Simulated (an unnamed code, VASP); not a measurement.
One calculation of Pb, two programs

The input INCAR:

```
SYSTEM = Pb
PREC = Accurate
ENCUT = 520
EDIFF = 1E-8
ISMEAR = -1
SIGMA = 0.05
LREAL = .False.
LASPH = .True.
NELM = 80
ALGO = Normal
ISIF = 2
LWAVE = .False.
LCHARG = .False.
LEFG = .True.
NBANDS = 21
```

Contents of KPOINTS:

```
regular mesh
0
Gamma
  8 8 8
  0 0 0
```

POSCAR

```
Pb
1.0
    0.0000000000      3.3702200544      3.4390000555
    3.3702200544      0.0000000000      3.4390000555
    3.3702200544      3.3702200544      0.0000000000
Pb
2
Direct
    0.0000000000      0.0000000000      0.0000000000
    0.2500000000      0.2500000000      0.2500000000
```

Input for the unnamed code:

```yaml
crystal:
  lattice:
    - [0.0, 3.3702200544, 3.4390000555]
    - [3.3702200544, 0.0, 3.4390000555]
    - [3.3702200544, 3.3702200544, 0.0]
  atoms:
    - { symbol: Pb, position: [0.0, 0.0, 0.0] }
    - { symbol: Pb, position: [0.25, 0.25, 0.25] }
kpoints:
  mp_grid: { grid: [8, 8, 8] }
scf:
  occupations: { method: fermi_dirac, width: 0.05 }
hamiltonian:
  xc: lda
  pseudopotentials: { kind: paw }
output:
  forces: true
  stress: true
  eigenvalues: true
  efg: { contact_densities: true }
```

Change from the starting cell: equal xx and yy strain of -2 %, PAW files.

Alike in both runs: task electric field gradients; functional LDA; k mesh 8 × 8 × 8; occupations fermi-dirac, width 0.05 eV; no spin polarisation.

|  | VASP | unnamed code |
| --- | --- | --- |
| version | VASP 6.6.1 | unnamed code |
| potentials or method | VASP PAW LDA potentials, release 64 (Pb_d) | PAW with the unnamed code's default frozen-core files, scalar-relativistic |
| plane-wave cutoff (eV) | 520 | 420 |
| valence electrons in the cell | 28 | 28 |

The unnamed code gave:

| Quantity | Value |
| --- | --- |
| pressure (GPa) | 0.6 |
| traceless stress, the component that is largest in VASP (GPa) | -0.14 |
| size of Vzz on the site where it differs most (V/Å²) | 18.3 |

Question: Estimate VASP's values.

Answer: Pressure (GPa): 0.6; traceless stress, the component that is largest in VASP (GPa): -0.14; size of Vzz on the site where it differs most (V/Å²): 17.8.

LDA's correlation is that of Perdew and Zunger in VASP and of Perdew and Wang (1992) in the unnamed code.

Neither program's run includes spin-orbit coupling.

Run times:

- unnamed code: 4.1 s of wall time on 1 thread of an Intel Xeon Platinum 8488C (Sapphire Rapids), started by `dft run input.yaml --threads 1 --pin off --max-ram 3072MiB --backend cpu --events-out ev --progress --plain --runs-dir out`.

Each run was timed once on a shared host, so it is rough. A run may also have computed things that aren't shown. The unnamed code was a development build.
